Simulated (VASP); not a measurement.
**ZrO2: single point with r2SCAN**

ZrO2:

```xyz
3
Lattice="0.0000 2.5829 2.4684 2.5829 0.0000 2.4684 2.5829 2.5829 0.0000" Properties=species:S:1:pos:R:3 pbc="T T T"
Zr    0.0000    0.0000    0.0000
O     1.2914    1.2914    1.2342
O     3.8743    3.8743    3.7026
```

This cell differs from its parent crystal: strain +0.015 along x and y, -0.030 along z.

```json
{
 "Program": "VASP 6.6.1",
 "Task": "single point",
 "Functional": "r2SCAN",
 "Potentials or basis": "VASP PAW PBE potentials, release 64 (Zr_sv, O)",
 "Cutoff": "660 eV",
 "k mesh": "8 × 8 × 8",
 "Occupations": "gaussian, width 0.05 eV",
 "Spin": "no spin polarisation"
}
```

```json
{
  "Pressure": "0.3 GPa",
  "Band gap on the k mesh": "3.30 eV, indirect (least direct gap 3.79 eV)"
}
```

Stress tensor (GPa, compression positive):
```
-6.68  0.00  0.00
 0.00 -6.68  0.00
 0.00  0.00 14.15
```

Levels at points of the mesh, in eV from the valence-band top:
```
           k point  band 8  band 9  band 10  band 11  band 12  band 13  band 14  band 15  band 16  band 17
(0.00, 0.00, 0.00)   -5.65   -5.65    -1.10    -1.10    -0.49     3.30     3.65     6.88     9.56     9.60
(0.50, 0.00, 0.00)   -4.51   -2.95    -2.85    -2.05    -2.01     4.04     4.22     6.22     8.66     8.70
(0.50, 0.50, 0.00)   -3.60   -3.60    -2.01    -2.01     0.00     3.93     4.90     6.41     7.61     7.61
(0.50, 0.00, 0.50)   -3.74   -3.43    -2.21    -1.39    -0.51     3.78     4.98     5.81     7.19     7.56
```

Run time: 100 s on 1 thread of Intel(R) Xeon(R) 6975P-C (Granite Rapids), with other jobs on the host, peak memory 0.2 GiB.

Caveat: the cell differs from its parent crystal (strain +0.015 along x and y, -0.030 along z); the PAW data sets were made with another functional, which shifts forces and pressure a little. A k mesh can miss the band edges.
